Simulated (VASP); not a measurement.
Write the native input for VASP 6.6.1 that does the following.

```
Task                   : single point
Functional             : PBE
Potentials or basis    : VASP PAW PBE potentials, release 64 (Ir, C)
Cutoff                 : 520 eV
k mesh                 : 10 × 10 × 1
Occupations            : gaussian, width 0.1 eV
Spin                   : no spin polarisation
Dipole correction      : yes
Further INCAR settings : ALGO = Normal; EDIFF = 1e-06; NBANDS = 24
```

The structure of Ir3C lies in POSCAR:

```
Ir3C
1.0
    2.7367600872      0.0000000000      0.0000000000
    0.0000000000      2.7367600872      0.0000000000
    0.0000000000      0.0000000000     19.1883373414
Ir C
3 1
Direct
    0.5000000000      0.5000000000      0.2084599582
    0.0000000000      0.0000000000      0.3045662606
    0.5000000000      0.5000000000      0.4006776202
    0.5000000000      1.0000000000      0.4682433277
```

The input as run:

INCAR

```
SYSTEM = Ir3C
PREC = Accurate
ENCUT = 520
EDIFF = 1E-6
ISMEAR = 0
SIGMA = 0.1
LREAL = .False.
LASPH = .True.
NELM = 100
ALGO = Normal
ISIF = 2
LWAVE = .False.
LCHARG = .False.
LDIPOL = .True.
IDIPOL = 3
DIPOL = 0.5 0.5 0.345
GGA = PE
NBANDS = 24
```

KPOINTS

```
regular mesh
0
Gamma
  10 10 1
  0 0 0
```

Potentials or basis: VASP PAW PBE potentials, release 64 (Ir, C).

Run with:

```console
$ cat potpaw_PBE.64/Ir/POTCAR potpaw_PBE.64/C/POTCAR > POTCAR
$ mpirun -np 1 vasp_std > vasp.out
```

It gave:

```yaml
Largest_force: 2.813 eV/Å
Band_gap_on_the_k_mesh: zero (an odd number of electrons rules out a gap without spin polarisation)
```

Caveat: spin-orbit coupling is left out, which moves the levels of the heavy elements.

It took 6.1 min on 1 thread of Intel Xeon 8259CL (shared host), peak memory 0.29 GiB.
